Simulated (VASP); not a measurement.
# W (Im-3m) in VASP: notebook

W is run at these levels: PBEsol+D4, PBE; tasks: single point.

All numbers are computed with VASP 6.6.1; they aren't measurements. Logs are shortened: lines on timing, memory, paths and dates and some standing lists are left out, and cuts for length are marked.

### Step 1. The cell of the first run

Symmetry: Im-3m, No. 229, cubic system. The conventional cell has a = 3.195 Å, b = 3.195 Å, c = 3.195 Å, α = 90.00°, β = 90.00°, γ = 90.00°. Within 3.6 Å of W (site symmetry m-3m) lie 14 W at 2.77 to 3.19 Å.

### Step 2. Single point, PBEsol+D4

The input, INCAR:

```
PREC     = Accurate       # precision mode
ENCUT    = 500            # plane-wave cutoff, eV
EDIFF    = 1E-6           # SCF threshold, eV
ISMEAR   = 0              # smearing method
SIGMA    = 0.15           # smearing width, eV
LREAL    = False          # projectors in reciprocal space
LASPH    = True           # aspherical terms in the spheres
NELM     = 120            # most SCF steps
ALGO     = Normal         # electronic algorithm
ISIF     = 2              # what is computed and relaxed
LWAVE    = False          # write WAVECAR
LCHARG   = False          # write CHGCAR
GGA      = PS             # functional
IVDW     = 13             # dispersion correction
NBANDS   = 13             # bands
GGA_COMPAT= False
```

The input, KPOINTS:

```
Automatic mesh
0
Gamma
  20 20 20
```

The input, POSCAR:

```
W
1.0
   -1.5973000000      1.5973000000      1.5973000000
    1.5973000000     -1.5973000000      1.5973000000
    1.5973000000      1.5973000000     -1.5973000000
W
1
Direct
    0.0000000000      0.0000000000      0.0000000000
```

Potentials or basis: VASP PAW PBE potentials, release 64 (W_sv).

Run with:

```
$ cat potpaw_PBE.64/W_sv/POTCAR > POTCAR
$ mpirun -np 1 vasp_std > vasp.out
```

OUTCAR:

```text
PREC = Accurate
   ENCUT = 500
   EDIFF = 1E-6
   ISMEAR = 0
   LREAL = False
   LASPH = True
   NELM = 120
   ISIF = 2
   GGA = PS
   IVDW = 13

 ion  position               nearest neighbor table
   1  0.000  0.000  0.000-

  LATTYP: Found a body centered cubic cell.
 ALAT       =     3.1946000000

  Lattice vectors:

 A1 = (  -1.5973000000,   1.5973000000,   1.5973000000)
 A2 = (   1.5973000000,  -1.5973000000,   1.5973000000)
 A3 = (   1.5973000000,   1.5973000000,  -1.5973000000)

Analysis of symmetry for initial positions (statically):
=====================================================================
 Subroutine PRICEL returns:
 Original cell was already a primitive cell.

 Routine SETGRP: Setting up the symmetry group for a
 body centered cubic supercell.

 Subroutine GETGRP returns: Found 48 space group operations
 (whereof 48 operations were pure point group operations)
 out of a pool of 48 trial point group operations.

The static configuration has the point symmetry O_h .

Analysis of symmetry for dynamics (positions and initial velocities):
=====================================================================
 Subroutine PRICEL returns:
 Original cell was already a primitive cell.

 Routine SETGRP: Setting up the symmetry group for a
 body centered cubic supercell.

 Subroutine GETGRP returns: Found 48 space group operations
 (whereof 48 operations were pure point group operations)
 out of a pool of 48 trial point group operations.

The dynamic configuration has the point symmetry O_h .

 Subroutine INISYM returns: Found 48 space group operations
 (whereof 48 operations are pure point group operations),
 and found     1 'primitive' translations

----------------------------------------------------------------------------------------

                                     Primitive cell

  volume of cell :      16.3012

  direct lattice vectors                    reciprocal lattice vectors
    -1.597300000  1.597300000  1.597300000     0.000000000  0.313028235  0.313028235
     1.597300000 -1.597300000  1.597300000     0.313028235  0.000000000  0.313028235
     1.597300000  1.597300000 -1.597300000     0.313028235  0.313028235  0.000000000

  length of vectors
     2.766604755  2.766604755  2.766604755     0.442688776  0.442688776  0.442688776

  position of ions in fractional coordinates (direct lattice)
     0.000000000  0.000000000  0.000000000

  ion indices of the primitive-cell ions
   primitive index   ion index
                 1           1

----------------------------------------------------------------------------------------

 KPOINTS: Automatic mesh

Automatic generation of k-mesh.
 Grid dimensions read from file:
 generate k-points for:   20   20   20

 Generating k-lattice:

  Cartesian coordinates                     Fractional coordinates (reciprocal lattice)
     0.000000000  0.015651412  0.015651412     0.050000000  0.000000000  0.000000000
     0.015651412  0.000000000  0.015651412     0.000000000  0.050000000  0.000000000
     0.015651412  0.015651412  0.000000000     0.000000000  0.000000000  0.050000000

  Length of vectors
     0.022134439  0.022134439  0.022134439

  Shift w.r.t. Gamma in fractional coordinates (k-lattice)
     0.000000000  0.000000000  0.000000000

 Subroutine IBZKPT returns following result:
 ===========================================

 Found    256 irreducible k-points:

 Following reciprocal coordinates:
            Coordinates               Weight
  0.000000  0.000000  0.000000      1.000000
  0.050000  0.000000  0.000000     12.000000
  0.100000  0.000000  0.000000     12.000000
  0.150000  0.000000  0.000000     12.000000
  0.200000  0.000000  0.000000     12.000000
  0.250000  0.000000  0.000000     12.000000
[... 16 lines left out ...]
  0.200000  0.100000  0.000000     48.000000
  0.250000  0.100000  0.000000     48.000000
 [... further k-points ...]
   k-points           NKPTS =    256   k-points in BZ     NKDIM =    256   number of bands    NBANDS=     13
   number of dos      NEDOS =    301   number of ions     NIONS =      1
   total plane-waves  NPLWV =   8000
   dimension x,y,z NGX =    20 NGY =   20 NGZ =   20
   dimension x,y,z NGXF=    40 NGYF=   40 NGZF=   40
   ions per type =               1
   NGX,Y,Z   is equivalent  to a cutoff of  12.02, 12.02, 12.02 a.u.
   NGXF,Y,Z  is equivalent  to a cutoff of  24.04, 24.04, 24.04 a.u.
 SYSTEM =  unknown system
   PREC   = accura    normal or accurate (medium, high low for compatibility)
   ISTART =      0    job   : 0-new  1-cont  2-samecut
   ICHARG =      2    charge: 1-file 2-atom 10-const
   ISPIN  =      1    spin polarized calculation?
   LNONCOLLINEAR =      F non collinear calculations
   LSORBIT =      F    spin-orbit coupling
   LASPH  =      T    aspherical Exc in radial PAW
   ENCUT  =  500.0 eV  36.75 Ry    6.06 a.u.   5.04  5.04  5.04*2*pi/ulx,y,z
   NELM   =    120;   NELMIN=  2; NELMDL= -5     # of ELM steps
   EDIFF  = 0.1E-05   stopping-criterion for ELM
   LREAL  =      F    real-space projection
[... 7 lines left out ...]
   TEBEG  =    0.0;   TEEND  =   0.0 temperature during run
   PSTRESS=    0.0 pullay stress
   NELECT =      14.0000    total number of electrons
   NUPDOWN=      -1.0000    fix difference up-down
   EMIN   =  10.00;   EMAX   =-10.00  energy-range for DOS
   EFERMI =   0.00;   METHOD = LEGACY
   ISMEAR =     0;   SIGMA  =   0.15  broadening in eV -4-tet -1-fermi 0-gaus
   EFERMI_NEDOS =   21; number of points for ismear=-14 and -15
   IALGO  =     38    algorithm
   IMIX   =      4    mixing-type and parameters
     AMIX     =   0.40;   BMIX     =  1.00
     AMIX_MAG =   1.60;   BMIX_MAG =  1.00
  volume/ion in A,a.u.               =      16.30       110.01
  Fermi-wavevector in a.u.,A,eV,Ry     =   1.556125  2.940649 32.946829  2.421524
  Thomas-Fermi vector in A             =   2.659966
   LORBIT       =      0    0 simple, 1 ext, 2 COOP (PROOUT), +10 PAW based schemes
   GGA     = PS    functional components
   LHFCALC =     F    Hartree Fock is set to
   AEXX    =    0.0000 exact exchange contribution
   IVDW    =    13    specifies the selected vdW correction
   LEPSILON=     F    determine dielectric tensor
   LRPA    =     F    only Hartree local field effects (RPA)
 non-spin polarized calculation
 Gauss-broadening in eV      SIGMA  =   0.15
  energy-cutoff  :      500.00
  volume of cell :       16.30
 maximum number of plane-waves:       426
   NGX =  9   NGY =  9   NGZ =  9

 number of electron      13.9999998 magnetization

 Free energy of the ion-electron system (eV)
  ---------------------------------------------------
  ext. energy  EPLUGINS =         0.00000000
  ---------------------------------------------------
  free energy    TOTEN  =       -13.79070074 eV

  energy without entropy =      -13.78702023  energy(sigma->0) =      -13.78886049

 E-fermi :  10.9116     XC(G=0): -13.6038

 val. band max:       10.8962775341   @ k =  -0.1500   0.2000   0.1000
 cond. band min:      10.9118970122   @ k =  -0.2500   0.3500   0.1500
 fundamental gap:      0.0156194781
 Fermi energy:        10.9115620512

 k-point     1 :       0.0000    0.0000    0.0000
  band No.  band energies     occupation
      1     -63.3133      2.00000
      2     -26.9100      2.00000
      3     -26.9100      2.00000
      4     -26.9100      2.00000
      5       1.3785      2.00000
      6       9.6850      2.00000
      7       9.6850      2.00000
      8       9.6850      2.00000
      9      13.0425      0.00000
     10      13.0425      0.00000
     11      25.3533      0.00000
     12      25.3533      0.00000
     13      25.3533      0.00000

 k-point     2 :       0.0500    0.0000    0.0000
  band No.  band energies     occupation
      1     -63.3105      2.00000
      2     -26.9412      2.00000
      3     -26.9198      2.00000
      4     -26.9102      2.00000
      5       1.4963      2.00000
      6       9.6136      2.00000
      7       9.6698      2.00000
      8       9.7978      2.00000
      9      12.9273      0.00000
     10      13.0433      0.00000
     11      25.4537      0.00000
     12      25.5537      0.00000
     13      25.6394      0.00000

 k-point     3 :       0.1000    0.0000    0.0000
  band No.  band energies     occupation
      1     -63.3021      2.00000
      2     -27.0307      2.00000
      3     -26.9480      2.00000
      4     -26.9105      2.00000
      5       1.8396      2.00000
      6       9.4133      2.00000
      7       9.6064      2.00000
      8      10.1337      2.00000
      9      12.6625      0.00000
     10      13.0505      0.00000
     11      25.7148      0.00000
     12      26.1402      0.00000
     13      26.3926      0.00000
[... 305 lines left out ...]
 k-point    23 :       0.2000    0.1000    0.0000
  band No.  band energies     occupation
      1     -63.2485      2.00000
      2     -27.5560      2.00000
      3     -27.1092      2.00000
      4     -26.9525      2.00000
      5       4.0442      2.00000
      6       8.4279      2.00000
      7       8.7647      2.00000
      8      12.1328      0.00000
      9      12.8423      0.00000
     10      13.5028      0.00000
     11      25.7466      0.00000
     12      27.0373      0.00000
     13      29.1620      0.00000

 k-point    24 :       0.2500    0.1000    0.0000
  band No.  band energies     occupation
      1     -63.2310      2.00000
      2     -27.7134      2.00000
      3     -27.1775      2.00000
      4     -26.9553      2.00000
      5       4.6428      2.00000
      6       8.1142      2.00000
      7       8.7925      2.00000
      8      12.3329      0.00000
      9      13.6221      0.00000
     10      13.9346      0.00000
     11      24.6465      0.00000
     12      26.0237      0.00000
     13      30.3106      0.00000

 [... further k-points ...]

------------------------ aborting loop because EDIFF is reached ----------------------------------------

  DFT-D4 for vdW energy calculation

  Edisp (eV):   -0.41010

  FORCE on cell =-STRESS in cart. coord.  units (eV):
  Direction    XX          YY          ZZ          XY          YZ          ZX
  --------------------------------------------------------------------------------------
  -------------------------------------------------------------------------------------
  Total      -1.49161    -1.49161    -1.49161     0.00000     0.00000    -0.00000
  in kB    -146.60396  -146.60396  -146.60396     0.00000     0.00000    -0.00000
  external pressure =     -146.60 kB  Pullay stress =        0.00 kB

 VOLUME and BASIS-vectors are now :
 -----------------------------------------------------------------------------
  energy-cutoff  :      500.00
  volume of cell :       16.30
      direct lattice vectors                 reciprocal lattice vectors
    -1.597300000  1.597300000  1.597300000     0.000000000  0.313028235  0.313028235
     1.597300000 -1.597300000  1.597300000     0.313028235  0.000000000  0.313028235
     1.597300000  1.597300000 -1.597300000     0.313028235  0.313028235  0.000000000

 POSITION                                       TOTAL-FORCE (eV/Angst)
 -----------------------------------------------------------------------------------
      0.00000      0.00000      0.00000        -0.000000      0.000000      0.000000
 -----------------------------------------------------------------------------------
    total drift:                                0.000000     -0.000000      0.000000

  FREE ENERGIE OF THE ION-ELECTRON SYSTEM (eV)
  ---------------------------------------------------
  free  energy   TOTEN  =       -14.2008013983 eV

  energy  without entropy=      -14.1971208798  energy(sigma->0) =      -14.19896114
```

Wall time 28 s (1 thread of Intel Xeon (Emerald Rapids), shared host); peak memory 0.16 GiB.

What came out:

- Free energy: -14.2008 eV
- Pressure: -14.7 GPa
- Band gap on the k mesh: zero (bands 7 and 8 overlap by 6.16 eV)
- Dispersion energy per atom: -0.410 eV

Caveat: the cell stands under tension; the PAW data sets were made with another functional, which shifts forces and pressure a little; spin-orbit coupling is left out, which moves the levels of the heavy elements.

### Step 3. Single point, PBE

The input, INCAR:

```
SYSTEM = W
PREC = Accurate
ENCUT = 500
EDIFF = 1E-6
ISMEAR = 0
SIGMA = 0.15
LREAL = .FALSE.
LASPH = .TRUE.
NELM = 120
ALGO = Normal
ISIF = 2
LWAVE = .FALSE.
LCHARG = .FALSE.
GGA = PE
NBANDS = 66
GGA_COMPAT = .FALSE.
```

The input, KPOINTS:

```
Automatic mesh
0
Gamma
  10 10 10
  0.5 0.5 0.5
```

The input, POSCAR:

```
W
1.0
    3.1946000000      3.1946000000     -3.1946000000
   -3.1946000000     -3.1946000000     -3.1946000000
   -3.1946000000      3.1946000000      3.1946000000
W
8
Direct
    0.0000000000      0.5000000000      0.0000000000
    0.5000000000      0.5000000000      0.0000000000
    0.0000000000      0.5000000000      0.5000000000
    0.5000000000      0.5000000000      0.5000000000
    0.0000000000      0.0000000000      0.0000000000
    0.5000000000      0.0000000000      0.0000000000
    0.0000000000      0.0000000000      0.5000000000
    0.5000000000      0.0000000000      0.5000000000
```

Potentials or basis: VASP PAW PBE potentials, release 64 (W_sv).

Run with:

```
$ cat potpaw_PBE.64/W_sv/POTCAR > POTCAR
$ mpirun -np 1 vasp_std > vasp.out
```

OUTCAR:

```text
SYSTEM = W
   PREC = Accurate
   ENCUT = 500
   EDIFF = 1E-6
   ISMEAR = 0
   LREAL = .FALSE.
   LASPH = .TRUE.
   NELM = 120
   ISIF = 2
   GGA = PE

 ion  position               nearest neighbor table
   1  0.000  0.500  0.000-   2 2.77   3 2.77   5 2.77   8 2.77   3 2.77   5 2.77   2 2.77   8 2.77
                             7 3.19   7 3.19   4 3.19   4 3.19   6 3.19   6 3.19
   2  0.500  0.500  0.000-   1 2.77   4 2.77   6 2.77   7 2.77   4 2.77   6 2.77   1 2.77   7 2.77
                             5 3.19   8 3.19   8 3.19   3 3.19   5 3.19   3 3.19
   3  0.000  0.500  0.500-   1 2.77   4 2.77   6 2.77   7 2.77   1 2.77   7 2.77   4 2.77   6 2.77
                             5 3.19   5 3.19   8 3.19   2 3.19   8 3.19   2 3.19
   4  0.500  0.500  0.500-   2 2.77   3 2.77   5 2.77   8 2.77   2 2.77   8 2.77   3 2.77   5 2.77
                             7 3.19   6 3.19   1 3.19   1 3.19   7 3.19   6 3.19
   5  0.000  0.000  0.000-   1 2.77   4 2.77   6 2.77   7 2.77   7 2.77   1 2.77   6 2.77   4 2.77
                             2 3.19   3 3.19   8 3.19   8 3.19   2 3.19   3 3.19
   6  0.500  0.000  0.000-   2 2.77   3 2.77   5 2.77   8 2.77   8 2.77   2 2.77   5 2.77   3 2.77
                             7 3.19   4 3.19   4 3.19   7 3.19   1 3.19   1 3.19
   7  0.000  0.000  0.500-   2 2.77   3 2.77   5 2.77   8 2.77   5 2.77   3 2.77   8 2.77   2 2.77
[... 1866 lines left out ...]
     66      13.6113      0.00000

 [... further k-points ...]

------------------------ aborting loop because EDIFF is reached ----------------------------------------

  FORCE on cell =-STRESS in cart. coord.  units (eV):
  Direction    XX          YY          ZZ          XY          YZ          ZX
  --------------------------------------------------------------------------------------
  -------------------------------------------------------------------------------------
  Total       -2.1183372     -2.1183372     -2.1183372      0.0000000     -0.0000000      0.0000000
  in kB      -26.0253291    -26.0253291    -26.0253291      0.0000000     -0.0000000      0.0000000
  external PRESSURE =     -26.0253291 kB  Pullay stress =       0.0000000 kB

 VOLUME and BASIS-vectors are now :
 -----------------------------------------------------------------------------
  energy-cutoff  :      500.00
  volume of cell :      130.41
      direct lattice vectors                 reciprocal lattice vectors
     3.194600000  3.194600000 -3.194600000     0.000000000  0.156514118 -0.156514118
    -3.194600000 -3.194600000 -3.194600000    -0.156514118  0.000000000 -0.156514118
    -3.194600000  3.194600000  3.194600000    -0.156514118  0.156514118  0.000000000

 POSITION                                       TOTAL-FORCE (eV/Angst)
 -----------------------------------------------------------------------------------
     -1.59730     -1.59730     -1.59730         0.000000      0.000000      0.000000
      0.00000      0.00000     -3.19460         0.000000     -0.000000      0.000000
     -3.19460      0.00000      0.00000         0.000000     -0.000000     -0.000000
     -1.59730      1.59730     -1.59730        -0.000000      0.000000      0.000000
      0.00000      0.00000      0.00000         0.000000     -0.000000     -0.000000
      1.59730      1.59730     -1.59730        -0.000000      0.000000      0.000000
     -1.59730      1.59730      1.59730         0.000000     -0.000000     -0.000000
      0.00000      3.19460      0.00000        -0.000000      0.000000      0.000000
 -----------------------------------------------------------------------------------
    total drift:                               -0.000000     -0.000000     -0.000000

  FREE ENERGIE OF THE ION-ELECTRON SYSTEM (eV)
  ---------------------------------------------------
  free  energy   TOTEN  =      -103.6269461136 eV

  energy  without entropy=     -103.5726399805  energy(sigma->0) =     -103.59979305
```

stdout:

```text
POSCAR found type information on POSCAR W
 POSCAR found :  1 types and       8 ions
 scaLAPACK will be used
 LDA part: xc-table for (Slater+PW92), standard interpolation
 POSCAR, INCAR and KPOINTS ok, starting setup
 FFT: planning ... GRIDC
 FFT: planning ... GRID_SOFT
 FFT: planning ... GRID
 WAVECAR not read
 entering main loop
```

It took 5.7 min on 1 thread of Oxide Virtual Turin-like, shared host; peak memory 0.34 GiB.

What came out:

```yaml
Free_energy: -103.6269 eV
Pressure: -2.6 GPa
Band_gap_on_the_k_mesh: zero (bands 56 and 57 overlap by 1.03 eV)
```

Levels at points of the mesh, in eV from the Fermi level:
```
           k point  band 53  band 54  band 55  band 56  band 57  band 58  band 59  band 60
(0.05, 0.05, 0.05)     0.05     0.14     0.14     0.14     1.87     1.87     1.87     2.13
```

Caveat: spin-orbit coupling is left out, which moves the levels of the heavy elements.
